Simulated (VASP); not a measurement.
Ir:

```
Ir
1.0
    -1.52367    1.52367    1.52367
     1.52367   -1.52367    1.52367
     1.52367    1.52367   -1.52367
Ir
1
Direct
  0.00000 0.00000 0.00000
```

This isn't the form of Ir at room conditions, which is fcc.

| Quantity | Value |
| --- | --- |
| Program | VASP 6.6.1 |
| Task | relaxation of cell and atoms |
| Functional | LDA |
| Potentials or basis | VASP PAW LDA potentials, release 64 (Ir) |
| Cutoff | 500 eV |
| k mesh | 14 × 14 × 14 |
| Occupations | fermi-dirac, width 0.1 eV |
| Spin | no spin polarisation |

At the start: pressure 7.2 GPa; volume 14.15 Å³/atom.

**Question.** Where does the relaxation end?

**Answer.** Over 4 steps the energy falls by 6.1 meV/atom and the volume is 14.42 Å³/atom (+1.9 %); space group Im-3m (No. 229, to 0.1 Å) before and after.

Step by step:
```
step  energy change (eV)  largest force (eV/Å)  pressure (GPa)  volume (Å³)
   1              0.0000                0.0000            7.25        14.15
   2              0.0716                0.0000          -21.50        15.50
   3             -0.0061                0.0000           -0.23        14.43
   4             -0.0061                0.0000           -0.01        14.42
```

Final structure:
```
Ir
1.0
    -1.53349    1.53349    1.53349
     1.53349   -1.53349    1.53349
     1.53349    1.53349   -1.53349
Ir
1
Direct
  0.00000 0.00000 0.00000
```

A run of the LDA cell relaxation behind this needed 22 s (wall time) on one MPI rank of Intel Xeon 8481C. Command: `mpirun -np 1 vasp_std > vasp.out`. The host was shared with other jobs, which can slow a run.
